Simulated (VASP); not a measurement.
Wanted: the native input for a VASP 6.6.1 run.

* Task: single point
* Functional: PBE
* Potentials or basis: VASP PAW PBE potentials, release 64 (Zn, Sn_d, N)
* Cutoff: 600 eV
* k mesh: 7 × 7 × 3
* Occupations: gaussian, width 0.2 eV
* Spin: no spin polarisation
* Dipole correction: no
* Further INCAR settings: ALGO = Normal; EDIFF = 1e-06; NBANDS = 30

The structure of Zn2SnN lies in POSCAR:

```
Zn2SnN
1.0
    3.1707348701      0.0000000000      0.0000000000
   -1.5853674351      2.7459369462      0.0000000000
    0.0000000000      0.0000000000      7.3082937348
Zn Sn N
2 1 1
Direct
    0.0000000000      0.0000000000      0.3375502480
    0.0000000000      0.0000000000      0.6624497520
    0.6666666667      0.3333333333      0.0000000000
    0.3333333333      0.6666666667      0.5000000000
```

The cell was generated, and may not be a known phase.

These files were run (other wordings do the same):

INCAR

```
SYSTEM = Zn2SnN
  PREC = Accurate
  ENCUT = 600
  EDIFF = 1E-6
  ISMEAR = 0
  SIGMA = 0.2
  LREAL = .FALSE.
  LASPH = .TRUE.
  NELM = 120
  ALGO = Normal
  ISIF = 2
  LWAVE = .FALSE.
  LCHARG = .FALSE.
  GGA = PE
  NBANDS = 30
  GGA_COMPAT = .FALSE.
```

KPOINTS

```
Automatic mesh
0
G
  7 7 3
  0 0 0
```

Potentials or basis: VASP PAW PBE potentials, release 64 (Zn, Sn_d, N).

Command:

```console
$ cat potpaw_PBE.64/Zn/POTCAR potpaw_PBE.64/Sn_d/POTCAR potpaw_PBE.64/N/POTCAR > POTCAR
$ mpirun -np 1 vasp_std > vasp.out
```

It gave:

* Pressure: 0.0 GPa
* Largest force: 0.047 eV/Å
* Band gap on the k mesh: zero (an odd number of electrons rules out a gap without spin polarisation)

Caveat: spin-orbit coupling is left out, which moves the levels of the heavy elements.

Wall time 66 s on 1 thread of Intel Xeon 8481C (shared host), peak memory 0.22 GiB.
